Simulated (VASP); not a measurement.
# PbSe (Fm-3m) in VASP: notebook

The runs below take PbSe through single point, with LDA.

Program: VASP 6.6.1. These are calculated values, not measurements. Logs are shortened: lines on timing, memory, paths and dates and some standing lists are left out, and cuts for length are marked.

### 1 The cell of the first run

It takes space group Fm-3m (No. 225, cubic). The conventional cell has a = 6.042 Å, b = 6.042 Å, c = 6.042 Å, α = 90.00°, β = 90.00°, γ = 90.00°. Pb (site symmetry m-3m) has 6 Se at 3.02 Å within 4.0 Å. Within 4.0 Å of Se (site symmetry m-3m) lie 6 Pb at 3.02 Å.

### 2 Single point, LDA

Contents of INCAR:

```
SYSTEM = PbSe
PREC = Accurate ; ENCUT = 500
EDIFF = 1E-6 ; ISMEAR = 0
SIGMA = 0.01 ; LREAL = .FALSE.
LASPH = .TRUE. ; NELM = 120
ALGO = Normal ; ISIF = 2
LWAVE = .FALSE. ; LCHARG = .FALSE.
GGA = CA ; NBANDS = 17
GGA_COMPAT = .FALSE.
```

Contents of KPOINTS:

```
regular mesh
0
G
  10 10 10
  0 0 0
```

Contents of POSCAR:

```
PbSe
1.0
    0.0000000000      3.0209146683      3.0209146683
    3.0209146683      0.0000000000      3.0209146683
    3.0209146683      3.0209146683      0.0000000000
Pb Se
1 1
Direct
    0.0000000000      0.0000000000      0.0000000000
    0.5000000000      0.5000000000      0.5000000000
```

Potentials or basis: VASP PAW LDA potentials, release 64 (Pb_d, Se).

Command:

```bash
$ cat potpaw_LDA.64/Pb_d/POTCAR potpaw_LDA.64/Se/POTCAR > POTCAR
$ mpirun -np 1 vasp_std > vasp.out
```

OUTCAR:

```text
SYSTEM = PbSe
   PREC = Accurate
   ENCUT = 500
   EDIFF = 1E-6
   ISMEAR = 0
   LREAL = .FALSE.
   LASPH = .TRUE.
   NELM = 120
   ISIF = 2
   GGA = CA

 ion  position               nearest neighbor table
   1  0.000  0.000  0.000-   2 3.02   2 3.02   2 3.02   2 3.02   2 3.02   2 3.02
   2  0.500  0.500  0.500-   1 3.02   1 3.02   1 3.02   1 3.02   1 3.02   1 3.02

  LATTYP: Found a face centered cubic cell.
 ALAT       =     6.0418293366

  Lattice vectors:

 A1 = (   0.0000000000,   3.0209146683,   3.0209146683)
 A2 = (   3.0209146683,   0.0000000000,   3.0209146683)
 A3 = (   3.0209146683,   3.0209146683,   0.0000000000)

Analysis of symmetry for initial positions (statically):
=====================================================================
 Subroutine PRICEL returns:
 Original cell was already a primitive cell.

 Routine SETGRP: Setting up the symmetry group for a
 face centered cubic supercell.

 Subroutine GETGRP returns: Found 48 space group operations
 (whereof 48 operations were pure point group operations)
 out of a pool of 48 trial point group operations.

The static configuration has the point symmetry O_h .

Analysis of symmetry for dynamics (positions and initial velocities):
=====================================================================
 Subroutine PRICEL returns:
 Original cell was already a primitive cell.

 Routine SETGRP: Setting up the symmetry group for a
 face centered cubic supercell.

 Subroutine GETGRP returns: Found 48 space group operations
 (whereof 48 operations were pure point group operations)
 out of a pool of 48 trial point group operations.

The dynamic configuration has the point symmetry O_h .

 Subroutine INISYM returns: Found 48 space group operations
 (whereof 48 operations are pure point group operations),
 and found     1 'primitive' translations

----------------------------------------------------------------------------------------

                                     Primitive cell

  volume of cell :      55.1373

  direct lattice vectors                    reciprocal lattice vectors
     0.000000000  3.020914668  3.020914668    -0.165512785  0.165512785  0.165512785
     3.020914668  0.000000000  3.020914668     0.165512785 -0.165512785  0.165512785
     3.020914668  3.020914668  0.000000000     0.165512785  0.165512785 -0.165512785

  length of vectors
     4.272218495  4.272218495  4.272218495     0.286676553  0.286676553  0.286676553

  position of ions in fractional coordinates (direct lattice)
     0.000000000  0.000000000  0.000000000
     0.500000000  0.500000000  0.500000000

  ion indices of the primitive-cell ions
   primitive index   ion index
                 1           1
                 2           2

----------------------------------------------------------------------------------------

 KPOINTS: regular mesh

Automatic generation of k-mesh.
 Grid dimensions read from file:
 generate k-points for:   10   10   10

 Generating k-lattice:

  Cartesian coordinates                     Fractional coordinates (reciprocal lattice)
    -0.016551279  0.016551279  0.016551279     0.100000000  0.000000000  0.000000000
     0.016551279 -0.016551279  0.016551279     0.000000000  0.100000000  0.000000000
     0.016551279  0.016551279 -0.016551279     0.000000000  0.000000000  0.100000000

  Length of vectors
     0.028667655  0.028667655  0.028667655

  Shift w.r.t. Gamma in fractional coordinates (k-lattice)
     0.000000000  0.000000000  0.000000000

 Subroutine IBZKPT returns following result:
 ===========================================

 Found     47 irreducible k-points:

 Following reciprocal coordinates:
            Coordinates               Weight
  0.000000  0.000000  0.000000      1.000000
  0.100000  0.000000  0.000000      8.000000
  0.200000  0.000000  0.000000      8.000000
  0.300000  0.000000  0.000000      8.000000
  0.400000  0.000000  0.000000      8.000000
  0.500000  0.000000  0.000000      4.000000
[... 16 lines left out ...]
  0.300000  0.300000  0.000000      6.000000
  0.400000  0.300000  0.000000     24.000000
 [... further k-points ...]
   k-points           NKPTS =     47   k-points in BZ     NKDIM =     47   number of bands    NBANDS=     17
   number of dos      NEDOS =    301   number of ions     NIONS =      2
   total plane-waves  NPLWV =  32768
   dimension x,y,z NGX =    32 NGY =   32 NGZ =   32
   dimension x,y,z NGXF=    64 NGYF=   64 NGZF=   64
   ions per type =               1   1
   NGX,Y,Z   is equivalent  to a cutoff of  12.45, 12.45, 12.45 a.u.
   NGXF,Y,Z  is equivalent  to a cutoff of  24.90, 24.90, 24.90 a.u.
 SYSTEM =  PbSe
   PREC   = accura    normal or accurate (medium, high low for compatibility)
   ISTART =      0    job   : 0-new  1-cont  2-samecut
   ICHARG =      2    charge: 1-file 2-atom 10-const
   ISPIN  =      1    spin polarized calculation?
   LNONCOLLINEAR =      F non collinear calculations
   LSORBIT =      F    spin-orbit coupling
   LASPH  =      T    aspherical Exc in radial PAW
   ENCUT  =  500.0 eV  36.75 Ry    6.06 a.u.   7.79  7.79  7.79*2*pi/ulx,y,z
   NELM   =    120;   NELMIN=  2; NELMDL= -5     # of ELM steps
   EDIFF  = 0.1E-05   stopping-criterion for ELM
   LREAL  =      F    real-space projection
   EDIFFG = 0.1E-04   stopping-criterion for IOM
   NSW    =      0    number of steps for IOM
   IBRION =     -1    ionic relax: 0-MD 1-quasi-New 2-CG
   NFREE  =      0    steps in history (QN), initial steepest desc. (CG)
   ISIF   =      2    stress and relaxation
   ISYM   =      2    0-nonsym 1-usesym 2-fastsym
   POTIM  = 0.5000    time-step for ionic-motion
   TEBEG  =    0.0;   TEEND  =   0.0 temperature during run
   PSTRESS=    0.0 pullay stress
   NELECT =      20.0000    total number of electrons
   NUPDOWN=      -1.0000    fix difference up-down
   EMIN   =  10.00;   EMAX   =-10.00  energy-range for DOS
   EFERMI =   0.00;   METHOD = LEGACY
   ISMEAR =     0;   SIGMA  =   0.01  broadening in eV -4-tet -1-fermi 0-gaus
   EFERMI_NEDOS =   21; number of points for ismear=-14 and -15
   IALGO  =     38    algorithm
   IMIX   =      4    mixing-type and parameters
     AMIX     =   0.40;   BMIX     =  1.00
     AMIX_MAG =   1.60;   BMIX_MAG =  1.00
  volume/ion in A,a.u.               =      27.57       186.04
  Fermi-wavevector in a.u.,A,eV,Ry     =   1.167534  2.206320 18.546601  1.363137
  Thomas-Fermi vector in A             =   2.304033
   LORBIT       =      0    0 simple, 1 ext, 2 COOP (PROOUT), +10 PAW based schemes
   GGA     = CA    functional components
   LHFCALC =     F    Hartree Fock is set to
   AEXX    =    0.0000 exact exchange contribution
   IVDW    =     0    specifies the selected vdW correction
   LEPSILON=     F    determine dielectric tensor
   LRPA    =     F    only Hartree local field effects (RPA)
 non-spin polarized calculation
 Gauss-broadening in eV      SIGMA  =   0.01
  energy-cutoff  :      500.00
  volume of cell :       55.14
 maximum number of plane-waves:      1422
   NGX = 15   NGY = 15   NGZ = 15

 number of electron      20.0000005 magnetization

 Free energy of the ion-electron system (eV)
  ---------------------------------------------------
  ext. energy  EPLUGINS =         0.00000000
  ---------------------------------------------------
  free energy    TOTEN  =        -9.45701574 eV

  energy without entropy =       -9.45700744  energy(sigma->0) =       -9.45701159

 E-fermi :   5.4631     XC(G=0): -10.0221

 val. band max:        5.4500917019   @ k =   0.5000   0.0000   0.0000
 cond. band min:       5.4761135794   @ k =   0.5000   0.0000   0.0000
 fundamental gap:      0.0260218775
 Fermi energy:         5.4631026402

 k-point     1 :       0.0000    0.0000    0.0000
  band No.  band energies     occupation
      1     -11.4425      2.00000
      2     -11.4425      2.00000
      3     -11.4384      2.00000
      4     -11.4384      2.00000
      5     -11.4384      2.00000
      6      -8.5430      2.00000
[... 9 lines left out ...]
     16      11.8031      0.00000
     17      13.3098      0.00000

 k-point     2 :       0.1000    0.0000    0.0000
  band No.  band energies     occupation
      1     -11.4449      2.00000
      2     -11.4449      2.00000
      3     -11.4381      2.00000
      4     -11.4351      2.00000
      5     -11.4351      2.00000
      6      -8.4609      2.00000
[... 9 lines left out ...]
     16      12.0412      0.00000
     17      14.2205      0.00000

 k-point     3 :       0.2000    0.0000    0.0000
  band No.  band energies     occupation
      1     -11.4522      2.00000
      2     -11.4522      2.00000
      3     -11.4372      2.00000
      4     -11.4254      2.00000
      5     -11.4254      2.00000
      6      -8.2258      2.00000
[... 9 lines left out ...]
     16      12.6337      0.00000
     17      15.8091      0.00000

 k-point     4 :       0.3000    0.0000    0.0000
  band No.  band energies     occupation
      1     -11.4614      2.00000
      2     -11.4614      2.00000
      3     -11.4365      2.00000
      4     -11.4132      2.00000
      5     -11.4132      2.00000
      6      -7.8811      2.00000
[... 9 lines left out ...]
     16      13.5302      0.00000
     17      17.2856      0.00000

 k-point     5 :       0.4000    0.0000    0.0000
  band No.  band energies     occupation
      1     -11.4688      2.00000
      2     -11.4688      2.00000
      3     -11.4361      2.00000
      4     -11.4034      2.00000
      5     -11.4034      2.00000
      6      -7.5312      2.00000
[... 9 lines left out ...]
     16      14.6682      0.00000
     17      16.6088      0.00000

 k-point     6 :       0.5000    0.0000    0.0000
  band No.  band energies     occupation
      1     -11.4716      2.00000
      2     -11.4716      2.00000
      3     -11.4360      2.00000
      4     -11.3995      2.00000
      5     -11.3995      2.00000
      6      -7.3700      2.00000
[... 9 lines left out ...]
     16      15.5322      0.00000
     17      15.5913      0.00000

 k-point     7 :       0.1000    0.1000    0.0000
  band No.  band energies     occupation
      1     -11.4503      2.00000
      2     -11.4406      2.00000
      3     -11.4403      2.00000
      4     -11.4336      2.00000
      5     -11.4336      2.00000
      6      -8.4323      2.00000
[... 9 lines left out ...]
     16      12.5165      0.00000
     17      14.2105      0.00000

 k-point     8 :       0.2000    0.1000    0.0000
  band No.  band energies     occupation
      1     -11.4605      2.00000
      2     -11.4430      2.00000
      3     -11.4409      2.00000
      4     -11.4275      2.00000
      5     -11.4243      2.00000
      6      -8.2452      2.00000
[... 9 lines left out ...]
     16      13.1799      0.00000
     17      15.0668      0.00000
[... 203 lines left out ...]
      1     -11.5148      2.00000
      2     -11.4524      2.00000
      3     -11.4349      2.00000
      4     -11.4087      2.00000
      5     -11.3960      2.00000
      6      -7.2325      2.00000
[... 9 lines left out ...]
     16      15.8793      0.00000
     17      16.3696      0.00000

 k-point    20 :      -0.4000    0.2000    0.0000
  band No.  band energies     occupation
      1     -11.5058      2.00000
      2     -11.4588      2.00000
      3     -11.4278      2.00000
      4     -11.4111      2.00000
      5     -11.4000      2.00000
      6      -7.1926      2.00000
[... 9 lines left out ...]
     16      14.6196      0.00000
     17      17.0883      0.00000

 k-point    21 :      -0.3000    0.2000    0.0000
  band No.  band energies     occupation
      1     -11.4890      2.00000
      2     -11.4617      2.00000
      3     -11.4276      2.00000
      4     -11.4117      2.00000
      5     -11.4091      2.00000
      6      -7.4163      2.00000
[... 9 lines left out ...]
     16      15.0028      0.00000
     17      16.2465      0.00000

 k-point    22 :      -0.2000    0.2000    0.0000
  band No.  band energies     occupation
      1     -11.4701      2.00000
      2     -11.4611      2.00000
      3     -11.4328      2.00000
      4     -11.4187      2.00000
      5     -11.4120      2.00000
      6      -7.7526      2.00000
[... 9 lines left out ...]
     16      14.9708      0.00000
     17      15.5966      0.00000

 k-point    23 :       0.3000    0.3000    0.0000
  band No.  band energies     occupation
      1     -11.5310      2.00000
      2     -11.4530      2.00000
      3     -11.4276      2.00000
      4     -11.4040      2.00000
      5     -11.4040      2.00000
      6      -7.6196      2.00000
[... 9 lines left out ...]
     16      15.4835      0.00000
     17      15.9701      0.00000

 k-point    24 :       0.4000    0.3000    0.0000
  band No.  band energies     occupation
      1     -11.5525      2.00000
      2     -11.4530      2.00000
      3     -11.4290      2.00000
      4     -11.3984      2.00000
      5     -11.3956      2.00000
      6      -7.3401      2.00000
[... 9 lines left out ...]
     16      16.1888      0.00000
     17      16.9152      0.00000

 [... further k-points ...]
[... 5 lines left out ...]
  --------------------------------------------------------------------------------------
  -------------------------------------------------------------------------------------
  Total        0.0422899      0.0422899      0.0422899     -0.0000000      0.0000000      0.0000000
  in kB        1.2288580      1.2288580      1.2288580     -0.0000000      0.0000000      0.0000000
  external PRESSURE =       1.2288580 kB  Pullay stress =       0.0000000 kB

 VOLUME and BASIS-vectors are now :
 -----------------------------------------------------------------------------
  energy-cutoff  :      500.00
  volume of cell :       55.14
      direct lattice vectors                 reciprocal lattice vectors
     0.000000000  3.020914668  3.020914668    -0.165512785  0.165512785  0.165512785
     3.020914668  0.000000000  3.020914668     0.165512785 -0.165512785  0.165512785
     3.020914668  3.020914668  0.000000000     0.165512785  0.165512785 -0.165512785

 POSITION                                       TOTAL-FORCE (eV/Angst)
 -----------------------------------------------------------------------------------
      0.00000      0.00000      0.00000        -0.000000     -0.000000     -0.000000
      3.02091      3.02091      3.02091         0.000000      0.000000      0.000000
 -----------------------------------------------------------------------------------
    total drift:                                0.000000     -0.000000     -0.000000

  FREE ENERGIE OF THE ION-ELECTRON SYSTEM (eV)
  ---------------------------------------------------
  free  energy   TOTEN  =        -9.4570157444 eV

  energy  without entropy=       -9.4570074398  energy(sigma->0) =       -9.45701159
```

Run time: 24 s. Hardware: 1 thread of Intel Xeon 8481C, shared host; peak memory 0.18 GiB.

Results:

```yaml
Free_energy: -9.4570 eV
Pressure: 0.1 GPa
Band_gap_on_the_k_mesh: 0.03 eV
```

Caveat: spin-orbit coupling is left out, which moves the levels of the heavy elements. A k mesh can miss the band edges.

(Part 1 of 2 ends here.)
